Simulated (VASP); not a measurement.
Wanted: the native input for a VASP 6.6.1 run.

```yaml
Task: single point
Functional: HSE06
Potentials_or_basis: VASP PAW PBE potentials, release 64 (Ta_pv, N)
Cutoff: 520 eV
k_mesh: 4 × 4 × 4
Occupations: fermi-dirac, width 0.05 eV
Spin: non-collinear spin, zero start, spin-orbit coupling
Starting_moments: "[[0.0, 0.0, 0.0], [0.0, 0.0, 0.0]] μB"
Dipole_correction: no
Grid_for_exact_exchange_PRECFOCK: Normal
Further_INCAR_settings: ALGO = Normal; EDIFF = 1e-06; NBANDS = 28
Share_of_exact_exchange: 0.25
Screening_parameter: 0.2079 1/Å
```

The system is TaN.

```
Ta N
1.0
     0.00000    2.21132    2.21132
     2.21132    0.00000    2.21132
     2.21132    2.21132    0.00000
Ta N
1 1
Cartesian
  2.2113 2.2113 2.2113
  0.0000 0.0000 0.0000
```

One way to write it, as run:

POSCAR

```
TaN
1.0
    0.0000000000      2.2113230000      2.2113230000
    2.2113230000      0.0000000000      2.2113230000
    2.2113230000      2.2113230000      0.0000000000
Ta N
1 1
Direct
    0.5000000000      0.5000000000      0.5000000000
    0.0000000000      0.0000000000      0.0000000000
```

INCAR.step1

```
PREC = Accurate
ENCUT = 520
EDIFF = 1E-5
ISMEAR = -1
SIGMA = 0.05
LREAL = False
LASPH = True
NELM = 200
ALGO = Normal
ISIF = 2
LWAVE = True
LCHARG = False
MAGMOM = 0 0 0 0 0 0
LORBIT = 11
LSORBIT = True
GGA_COMPAT = False
LORBMOM = True
LMAXMIX = 4
GGA = PE
NBANDS = 28
```

INCAR.step2

```
PREC = Accurate
ENCUT = 520
EDIFF = 1E-6
ISMEAR = -1
SIGMA = 0.05
LREAL = False
LASPH = True
NELM = 200
ALGO = Normal
ISIF = 2
LWAVE = False
LCHARG = False
MAGMOM = 0 0 0 0 0 0
LORBIT = 11
LSORBIT = True
GGA_COMPAT = False
LORBMOM = True
LMAXMIX = 4
GGA = PE
LHFCALC = True
HFSCREEN = 0.2079
PRECFOCK = Normal
ISTART = 1
NBANDS = 28
```

KPOINTS

```
regular mesh
0
Gamma
  4 4 4
```

Potentials or basis: VASP PAW PBE potentials, release 64 (Ta_pv, N).

The run is started by

```bash
$ cat potpaw_PBE.64/Ta_pv/POTCAR potpaw_PBE.64/N/POTCAR > POTCAR
$ cp INCAR.step1 INCAR
$ mpirun -np 1 vasp_ncl > vasp.out
$ cp INCAR.step2 INCAR
$ mpirun -np 1 vasp_ncl > vasp.out
```

Results of the run:

| Property | Result |
| --- | --- |
| Pressure | -8.4 GPa |
| Net moment | 0.00 μB per cell |
| Valence electrons inside the program's atomic spheres | Ta 8.88; N 3.75 |

Caveat: the k points lie up to 0.62 Å⁻¹ apart; the PAW data sets were made with another functional, which shifts forces and pressure a little.

Wall time 18 min on 1 thread of Intel(R) Xeon(R) Platinum 8259CL CPU @ 2.50GHz (Skylake/Cascade Lake), on a shared host, peak memory 0.32 GiB.
